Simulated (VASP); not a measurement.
# SnSe2 in VASP: notebook, part 2 of 2

VASP 6.6.1. The steps go on from the part before.

## (4) Relaxation of cell and atoms, LDA

This run uses another cell than the first one.

File INCAR:

```
PREC = Accurate
ENCUT = 500
EDIFF = 1E-7
ISMEAR = -1
SIGMA = 0.02
LREAL = F
LASPH = T
NELM = 120
ALGO = Normal
ISIF = 3
LWAVE = F
LCHARG = F
LDIPOL = T
IDIPOL = 3
DIPOL = 0.5 0.5 0.299
GGA = CA
IBRION = 2
NSW = 80
EDIFFG = -0.005
GGA_COMPAT = F
NELMIN = 4
NELMDL = -8
LATTICE_CONSTRAINTS = .TRUE. .TRUE. .FALSE.
```

File KPOINTS:

```
Automatic mesh
0
Gamma
  12 12 1
```

File POSCAR:

```
SnSe2
1.0
    3.8662230670      0.0000000000      0.0000000000
   -1.9331115335      3.3482473927      0.0000000000
    0.0000000000      0.0000000000     30.0650267632
Sn Se
1 2
Direct
    0.0000000000      0.0000000000      0.2993511388
    0.3333333333      0.6666666667      0.3524377658
    0.6666666667      0.3333333333      0.2462645118
```

Potentials or basis: VASP PAW LDA potentials, release 64 (Sn_d, Se).

Launch:

```bash
$ cat potpaw_LDA.64/Sn_d/POTCAR potpaw_LDA.64/Se/POTCAR > POTCAR
$ mpirun -np 1 vasp_std > vasp.out
```

OUTCAR:

```text
PREC = Accurate
   ENCUT = 500
   EDIFF = 1E-7
   ISMEAR = -1
   LREAL = F
   LASPH = T
   NELM = 120
   ISIF = 3
   GGA = CA
   IBRION = 2
   NSW = 80
   EDIFFG = -0.005
   NELMIN = 4
   NELMDL = -8

 ion  position               nearest neighbor table
   1  0.000  0.000  0.299-   2 2.74   3 2.74   2 2.74   3 2.74   3 2.74   2 2.74
   2  0.333  0.667  0.352-   1 2.74   1 2.74   1 2.74
   3  0.667  0.333  0.246-   1 2.74   1 2.74   1 2.74

  LATTYP: Found a hexagonal cell.
 ALAT       =     3.8662230670
 C/A-ratio  =     7.7763300881

  Lattice vectors:

 A1 = (   3.8662230670,   0.0000000000,   0.0000000000)
 A2 = (  -1.9331115335,   3.3482473927,   0.0000000000)
 A3 = (   0.0000000000,   0.0000000000,  30.0650267632)

Analysis of symmetry for initial positions (statically):
=====================================================================
 Subroutine PRICEL returns:
 Original cell was already a primitive cell.

 Routine SETGRP: Setting up the symmetry group for a
 hexagonal supercell.

 Subroutine GETGRP returns: Found 12 space group operations
 (whereof  6 operations were pure point group operations)
 out of a pool of 24 trial point group operations.

The static configuration has the point symmetry C_3v.
 The point group associated with its full space group is D_3d.

Analysis of symmetry for dynamics (positions and initial velocities):
=====================================================================
 Subroutine PRICEL returns:
 Original cell was already a primitive cell.

 Routine SETGRP: Setting up the symmetry group for a
 hexagonal supercell.

 Subroutine GETGRP returns: Found 12 space group operations
 (whereof  6 operations were pure point group operations)
 out of a pool of 24 trial point group operations.

The dynamic configuration has the point symmetry C_3v.
 The point group associated with its full space group is D_3d.

 Subroutine INISYM returns: Found 12 space group operations
 (whereof  6 operations are pure point group operations),
 and found     1 'primitive' translations

----------------------------------------------------------------------------------------

                                     Primitive cell

  volume of cell :     389.1939

  direct lattice vectors                    reciprocal lattice vectors
     3.866223067  0.000000000  0.000000000     0.258650363  0.149331857  0.000000000
    -1.933111533  3.348247393  0.000000000     0.000000000  0.298663713  0.000000000
     0.000000000  0.000000000 30.065026763     0.000000000  0.000000000  0.033261238

  length of vectors
     3.866223067  3.866223067 30.065026763     0.298663713  0.298663713  0.033261238

  position of ions in fractional coordinates (direct lattice)
     0.000000000  0.000000000  0.299351139
     0.333333333  0.666666667  0.352437766
     0.666666667  0.333333333  0.246264512

  ion indices of the primitive-cell ions
   primitive index   ion index
                 1           1
                 2           2
                 3           3

[... 54 lines left out ...]
   NGXF,Y,Z  is equivalent  to a cutoff of  24.08, 24.08, 24.77 a.u.
 SYSTEM =  unknown system
   PREC   = accura    normal or accurate (medium, high low for compatibility)
   ISTART =      0    job   : 0-new  1-cont  2-samecut
   ICHARG =      2    charge: 1-file 2-atom 10-const
   ISPIN  =      1    spin polarized calculation?
   LNONCOLLINEAR =      F non collinear calculations
   LSORBIT =      F    spin-orbit coupling
   LASPH  =      T    aspherical Exc in radial PAW
   ENCUT  =  500.0 eV  36.75 Ry    6.06 a.u.   7.05  7.05 54.82*2*pi/ulx,y,z
   NELM   =    120;   NELMIN=  4; NELMDL= -8     # of ELM steps
   EDIFF  = 0.1E-06   stopping-criterion for ELM
   LREAL  =      F    real-space projection
   EDIFFG = -.5E-02   stopping-criterion for IOM
   NSW    =     80    number of steps for IOM
   IBRION =      2    ionic relax: 0-MD 1-quasi-New 2-CG
   NFREE  =      1    steps in history (QN), initial steepest desc. (CG)
   ISIF   =      3    stress and relaxation
   ISYM   =      2    0-nonsym 1-usesym 2-fastsym
   POTIM  = 0.5000    time-step for ionic-motion
   TEBEG  =    0.0;   TEEND  =   0.0 temperature during run
   PSTRESS=    0.0 pullay stress
   NELECT =      26.0000    total number of electrons
   NUPDOWN=      -1.0000    fix difference up-down
   EMIN   =  10.00;   EMAX   =-10.00  energy-range for DOS
   EFERMI =   0.00;   METHOD = LEGACY
   ISMEAR =    -1;   SIGMA  =   0.02  broadening in eV -4-tet -1-fermi 0-gaus
   EFERMI_NEDOS =   21; number of points for ismear=-14 and -15
   IALGO  =     38    algorithm
   IMIX   =      4    mixing-type and parameters
     AMIX     =   0.40;   BMIX     =  1.00
     AMIX_MAG =   1.60;   BMIX_MAG =  1.00
  volume/ion in A,a.u.               =     129.73       875.47
  Fermi-wavevector in a.u.,A,eV,Ry     =   0.664269  1.255286  6.003614  0.441253
  Thomas-Fermi vector in A             =   1.737904
   LORBIT       =      0    0 simple, 1 ext, 2 COOP (PROOUT), +10 PAW based schemes
   GGA     = CA    functional components
   LHFCALC =     F    Hartree Fock is set to
   AEXX    =    0.0000 exact exchange contribution
   IVDW    =     0    specifies the selected vdW correction
   LEPSILON=     F    determine dielectric tensor
   LRPA    =     F    only Hartree local field effects (RPA)
 conjugate gradient relaxation of ions
 non-spin polarized calculation
  energy-cutoff  :      500.00
  volume of cell :      389.19
 maximum number of plane-waves:      9921
   NGX = 15   NGY = 15   NGZ =109

--------------------------------------- Ionic step        1  -------------------------------------------

 number of electron      26.0000014 magnetization

 Free energy of the ion-electron system (eV)
  ---------------------------------------------------
  ext. energy  EPLUGINS =         0.00000000
  ---------------------------------------------------
  free energy    TOTEN  =       -13.57115984 eV

  energy without entropy =      -13.57115983  energy(sigma->0) =      -13.57115983

------------------------ aborting loop because EDIFF is reached ----------------------------------------

  FORCE on cell =-STRESS in cart. coord.  units (eV):
  Direction    XX          YY          ZZ          XY          YZ          ZX
  --------------------------------------------------------------------------------------
  -------------------------------------------------------------------------------------
  Total       -2.0511361     -2.0511361     -1.3955357      0.0000000     -0.0000000      0.0000000
  in kB       -8.4438209     -8.4438209     -5.7449400      0.0000000     -0.0000000      0.0000000
  external PRESSURE =      -7.5441939 kB  Pullay stress =       0.0000000 kB
[... 55 lines left out ...]
  FREE ENERGIE OF THE ION-ELECTRON SYSTEM (eV)
  ---------------------------------------------------
  free  energy   TOTEN  =       -13.6222068214 eV

  energy  without entropy=      -13.6222068201  energy(sigma->0) =      -13.62220682

 dipolmoment           0.000000      0.000000      0.000001 electrons x Angstroem

--------------------------------------- Ionic step        3  -------------------------------------------

 number of electron      25.9999997 magnetization

 dipolmoment           0.000000      0.000000     -0.000001 electrons x Angstroem

 Free energy of the ion-electron system (eV)
  ---------------------------------------------------
  ext. energy  EPLUGINS =         0.00000000
  ---------------------------------------------------
  free energy    TOTEN  =       -13.63025082 eV

  energy without entropy =      -13.63025082  energy(sigma->0) =      -13.63025082

 E-fermi :  -3.6515     XC(G=0):  -2.3698

 val. band max:       -4.0129181514   @ k =   0.0833  -0.0000   0.0000
 cond. band min:      -3.3138447712   @ k =   0.5000   0.0000   0.0000
 fundamental gap:      0.6990733802
 Fermi energy:        -3.6515301326

 k-point     1 :       0.0000    0.0000    0.0000
  band No.  band energies     occupation
      1     -25.1426      2.00000
      2     -25.1426      2.00000
      3     -25.0938      2.00000
      4     -25.0820      2.00000
      5     -25.0820      2.00000
      6     -17.8496      2.00000
[... 359 lines left out ...]
      6     -15.7746      2.00000
[... 9 lines left out ...]
     16       1.1684      0.00000
     17       2.6289      0.00000

------------------------ aborting loop because EDIFF is reached ----------------------------------------

 vacuum level on the upper side and lower side of the slab       (xc-potential included)        -0.070        -0.070

  FORCE on cell =-STRESS in cart. coord.  units (eV):
  Direction    XX          YY          ZZ          XY          YZ          ZX
  --------------------------------------------------------------------------------------
  -------------------------------------------------------------------------------------
  Total        0.0023431      0.0023431     -0.0120283     -0.0000000      0.0000000     -0.0000000
  in kB        0.0101355      0.0101355     -0.0520301     -0.0000000      0.0000000     -0.0000000
  external PRESSURE =      -0.0105864 kB  Pullay stress =       0.0000000 kB
[... 18 lines left out ...]
  FREE ENERGIE OF THE ION-ELECTRON SYSTEM (eV)
  ---------------------------------------------------
  free  energy   TOTEN  =       -13.6302508218 eV

  energy  without entropy=      -13.6302508203  energy(sigma->0) =      -13.63025082

 reached required accuracy - stopping structural energy minimisation

 vacuum level on the upper side and lower side of the slab         2.057         2.057
```

OSZICAR:

```text
N       E                     dE             d eps       ncg     rms          rms(c)
DAV:   1     0.177056956735E+03    0.17706E+03   -0.10159E+04   798   0.110E+03
DAV:   2     0.688593006006E+01   -0.17017E+03   -0.16835E+03   896   0.235E+02
DAV:   3    -0.133645231615E+02   -0.20250E+02   -0.20219E+02   796   0.945E+01
[... 54 lines left out ...]
DAV:  11    -0.136302498418E+02   -0.15659E-05   -0.12977E-07   704   0.201E-03    0.125E-04
DAV:  12    -0.136302504747E+02   -0.63290E-06   -0.38667E-08   663   0.115E-03    0.633E-05
DAV:  13    -0.136302506593E+02   -0.18464E-06   -0.60787E-09   690   0.643E-04    0.440E-05
DAV:  14    -0.136302508006E+02   -0.14132E-06   -0.85041E-09   653   0.728E-04    0.450E-05
DAV:  15    -0.136302508218E+02   -0.21195E-07    0.24172E-10   616   0.449E-04
   3 F= -.13630251E+02 E0= -.13630251E+02  d E =-.590910E-01
```

Run time: 6.3 min. Hardware: 1 thread of Intel Xeon Platinum 8488C (Sapphire Rapids), shared host; peak memory 0.41 GiB.

Results:

```yaml
Free_energy: -13.6303 eV
Relaxed_cell: a = 3.772 Å, b = 3.772 Å, c = 30.065 Å, α = 90.00°, β = 90.00°, γ = 120.00°
Space_group_after_relaxing_to_0.1_Å: P-3m1 (No. 164)
Energy_gained_by_relaxing: 19.7 meV/atom
Ionic_steps: 3
Band_gap_on_the_k_mesh: 0.70 eV (least direct gap 1.07 eV)
```

Step by step:
| step | energy change (eV) | largest force (eV/Å) | pressure (GPa) | volume (Å³) |
| --- | --- | --- | --- | --- |
| 1 | 0.0000 | 0.4338 | -0.75 | 389.19 |
| 2 | -0.0510 | 0.1774 | 0.32 | 363.94 |
| 3 | -0.0591 | 0.0002 | 0.00 | 370.39 |

Final structure:
```yaml
crystal:
  lattice:
    - [3.77168, 0.00000, 0.00000]
    - [-1.88584, 3.26637, 0.00000]
    - [0.00000, 0.00000, 30.06503]
  atoms:
    - { symbol: Sn, position: [0.00000, 0.00000, 0.29935] }
    - { symbol: Se, position: [0.33333, 0.66667, 0.35192] }
    - { symbol: Se, position: [0.66667, 0.33333, 0.24678] }
```

Caveat: the relaxation moved the vacuum too, so the length across it says nothing of the material; semilocal functionals underestimate gaps, and a narrow one can read as zero; spin-orbit coupling is left out, which moves the levels of the heavy elements.

## (5) Relaxation of cell and atoms, r2SCAN

This run uses another cell than the first one.

POSCAR is that of step 4.

File INCAR.step1:

```
PREC = Accurate
ENCUT = 550
ISMEAR = -1
SIGMA = 0.02
LREAL = False
LASPH = True
NELM = 120
LDIPOL = True
IDIPOL = 3
DIPOL = 0.5 0.5 0.299
GGA = PE
ALGO = Normal
EDIFF = 1E-5
LWAVE = True
LCHARG = False
GGA_COMPAT = False
IBRION = 2
ISIF = 3
EDIFFG = -0.005
NELMIN = 4
NSW = 100
NELMDL = -8
LATTICE_CONSTRAINTS = .TRUE. .TRUE. .FALSE.
```

File INCAR.step2:

```
PREC = Accurate
ENCUT = 550
EDIFF = 1E-7
ISMEAR = -1
SIGMA = 0.02
LREAL = False
LASPH = True
NELM = 120
ALGO = Normal
ISIF = 3
LWAVE = False
LCHARG = False
LDIPOL = True
IDIPOL = 3
DIPOL = 0.5 0.5 0.299
METAGGA = R2SCAN
LMIXTAU = True
IBRION = 2
NSW = 80
EDIFFG = -0.005
ISTART = 1
GGA_COMPAT = False
NELMIN = 4
LATTICE_CONSTRAINTS = .TRUE. .TRUE. .FALSE.
```

KPOINTS is that of step 4.

Potentials or basis: VASP PAW PBE potentials, release 64 (Sn_d, Se).

Launch:

```bash
$ cat potpaw_PBE.64/Sn_d/POTCAR potpaw_PBE.64/Se/POTCAR > POTCAR
$ cp INCAR.step1 INCAR
$ mpirun -np 1 vasp_std > vasp.out
$ cp INCAR.step2 INCAR
$ mpirun -np 1 vasp_std > vasp.out
```

It took 1.9 h on 1 thread of Intel Xeon Platinum 8488C (Sapphire Rapids), shared host; peak memory 0.75 GiB.

The run converged. Its results:

- Free energy: -54.5867 eV
- Relaxed cell: a = 3.835 Å, b = 3.835 Å, c = 30.065 Å, α = 90.00°, β = 90.00°, γ = 120.00°
- Space group after relaxing (to 0.1 Å): P-3m1 (No. 164)
- Energy gained by relaxing: 4.6 meV/atom
- Ionic steps: 6
- Band gap on the k mesh: 1.14 eV (least direct gap 1.45 eV)

Step by step:
```csv
step,energy change (eV),largest force (eV/Å),pressure (GPa),volume (Å³)
1,0.0000,0.3019,-0.38,389.19
2,-0.0109,0.0106,0.13,378.20
3,-0.0127,0.0772,-0.01,381.12
4,-0.0133,0.0487,-0.01,381.81
5,-0.0137,0.0071,0.00,383.16
6,-0.0137,0.0016,0.00,383.02
```

Final structure:
```xyz
3
Lattice="3.8355 0.0000 0.0000 -1.9177 3.3216 0.0000 0.0000 0.0000 30.0650" Properties=species:S:1:pos:R:3 pbc="T T T"
Sn    0.0000    0.0000    9.0000
Se    0.0000    2.2144   10.5746
Se    1.9177    1.1072    7.4254
```

Levels at points of the mesh, in eV from the valence-band top:
| k point | band 9 | band 10 | band 11 | band 12 | band 13 | band 14 | band 15 | band 16 | band 17 |
| --- | --- | --- | --- | --- | --- | --- | --- | --- | --- |
| (0.00, 0.00, 0.00) | -1.06 | -0.50 | -0.50 | -0.09 | -0.09 | 2.04 | 3.64 | 5.05 | 5.05 |
| (0.50, 0.00, 0.00) | -4.45 | -2.30 | -2.27 | -0.66 | -0.32 | 1.14 | 4.65 | 6.07 | 6.26 |

Caveat: the relaxation moved the vacuum too, so the length across it says nothing of the material; the PAW data sets were made with another functional, which shifts forces and pressure a little; spin-orbit coupling is left out, which moves the levels of the heavy elements.

## (6) Summary

```tsv
level	potentials or basis	cell	cutoff (eV)	gap on the mesh (eV)	relaxed volume (Å³/atom)
PBE	VASP PAW PBE potentials, release 64 (Sn_d, Se)	relaxed from a = 3.855, b = 3.855, c = 18.000 Å, angles 90.0, 90.0, 120.0°, 3 atoms, atomic positions A	500	0.79	77.75
PBEsol	VASP PAW PBE potentials, release 64 (Sn_d, Se)	relaxed from a = 3.866, b = 3.866, c = 30.065 Å, angles 90.0, 90.0, 120.0°, 3 atoms, atomic positions B	500	0.75	125.54
LDA	VASP PAW LDA potentials, release 64 (Sn_d, Se)	relaxed from a = 3.866, b = 3.866, c = 30.065 Å, angles 90.0, 90.0, 120.0°, 3 atoms, atomic positions B	500	0.70	123.46
r2SCAN	VASP PAW PBE potentials, release 64 (Sn_d, Se)	relaxed from a = 3.866, b = 3.866, c = 30.065 Å, angles 90.0, 90.0, 120.0°, 3 atoms, atomic positions B	550	1.14	127.67
```

Alike in all rows: task relaxation of cell and atoms; no spin polarisation; k mesh 12 × 12 × 1; smearing fermi-dirac 0.02 eV.

Caveats: the relaxation moved the vacuum too, so the length across it says nothing of the material; spin-orbit coupling is left out, which moves the levels of the heavy elements; semilocal functionals underestimate gaps, and a narrow one can read as zero (at least some runs); the PAW data sets were made with another functional, which shifts forces and pressure a little (at least some runs).

Total energies depend on the potentials used, so only differences within one code and one set of settings carry meaning.
